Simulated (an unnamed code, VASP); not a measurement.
## RbNa3Te2 in VASP and in the unnamed code

File INCAR:

```
ALGO = Normal ; EDIFF = 1E-6
ENCUT = 520 ; GGA = PS
ISIF = 2 ; ISMEAR = 0
LASPH = T ; LCHARG = T
LELF = T ; LREAL = F
LVHAR = T ; LWAVE = F
NBANDS = 30 ; NELM = 60
PREC = Accurate ; SIGMA = 0.02
```

KPOINTS

```
k-points
0
Gamma
  6 6 4
```

Contents of POSCAR:

```
RbNa3Te2
1.0
    5.2553253354      0.0000000000      0.0000000000
   -2.6276626677      4.5512452456      0.0000000000
    0.0000000000      0.0000000000      8.6270922240
Rb Na Te
1 3 2
Direct
    0.0000000000      0.0000000000      0.0000000000
    0.3333333333      0.6666666667      0.3406227343
    0.6666666667      0.3333333333      0.6593772657
    0.0000000000      0.0000000000      0.5000000000
    0.3333333333      0.6666666667      0.7158102127
    0.6666666667      0.3333333333      0.2841897873
```

Input for the unnamed code:

```yaml
crystal:
  lattice:
    - [5.2553253354, 0.0, 0.0]
    - [-2.6276626677, 4.5512452456, 0.0]
    - [0.0, 0.0, 8.627092224]
  atoms:
    - { symbol: Rb, position: [0.0, 0.0, 0.0] }
    - { symbol: Na, position: [0.3333333333, 0.6666666667, 0.3406227343] }
    - { symbol: Na, position: [0.6666666667, 0.3333333333, 0.6593772657] }
    - { symbol: Na, position: [0.0, 0.0, 0.5] }
    - { symbol: Te, position: [0.3333333333, 0.6666666667, 0.7158102127] }
    - { symbol: Te, position: [0.6666666667, 0.3333333333, 0.2841897873] }
basis:
  ecutwfc: 420
kpoints:
  mp_grid: { grid: [6, 6, 4] }
  band_path:
    path:
      - [[0.0, 0.0, 0.0], [0.5, 0.0, 0.0], [0.33333333, 0.33333333, 0.0], [0.0, 0.0, 0.0], [0.0, 0.0, 0.5], [0.5, 0.0, 0.5], [0.33333333, 0.33333333, 0.5], [0.0, 0.0, 0.5]]
      - [[0.5, 0.0, 0.5], [0.5, 0.0, 0.0]]
      - [[0.33333333, 0.33333333, 0.5], [0.33333333, 0.33333333, 0.0]]
    npoints: 14
hamiltonian:
  xc: pbesol
scf:
  occupations: { method: gaussian, width: 0.02 }
  n_extra_bands: 15
output:
  forces: true
  stress: true
  eigenvalues: true
  populations: true
  dos: { projected: true, de: 0.02, nscf_kmesh: { grid: [9, 9, 6] } }
  bader: true
  write_density: true
  write_potential: true
  elf: true
  volumetric_format: npy
```

Alike in both runs: task single point; functional PBEsol; k mesh 6 × 6 × 4; occupations gaussian, width 0.02 eV; no spin polarisation.

|  | VASP | unnamed code |
| --- | --- | --- |
| version | VASP 6.6.1 | unnamed code |
| potentials or method | VASP PAW PBE potentials, release 64 (Rb_sv, Na_pv, Te) | scalar-relativistic, plane waves, PAW |
| plane-wave cutoff (eV) | 520 | 420 |
| valence electrons in the cell | 42 | 68 |

VASP gave:

* gap on the k mesh at the Fermi level (eV): 1.60
* least direct gap on the mesh (eV): 1.60
* pressure (GPa): -0.7
* rms of the force components (eV/Å): 0.008

Task: Estimate the unnamed code's values.

Result: gap on the k mesh at the Fermi level (eV): 1.61; least direct gap on the mesh (eV): 1.61; pressure (GPa): -0.8; rms of the force components (eV/Å): 0.010.

VASP's potentials were made for PBE, not for PBEsol. Atom by atom the forces differ by 0.002 eV/Å (rms over components). VASP's potentials hold 42 valence electrons a cell and the unnamed code's 68, so a difference there can come from the potentials and not from the codes.

Neither program's run includes spin-orbit coupling.

How long it took:

|  | VASP | unnamed code |
| --- | --- | --- |
| wall time | not given | 122 s |
| run on | 1 core | 1 thread |
| processor | Intel Xeon Platinum 8259CL (Skylake/Cascade Lake) | Intel Xeon Platinum 8259CL (Skylake/Cascade Lake) |
| launch command | `mpirun -np 1 vasp_std > vasp.out` | `dft run input.yaml --threads 1 --pin off --max-ram 2560MiB --backend cpu --events-out ev --progress --plain --runs-dir out` |

Each run was timed once on a shared host, so it is rough. A time includes anything else that the run computed. The unnamed code was a development build. These times show the scale of the cost.
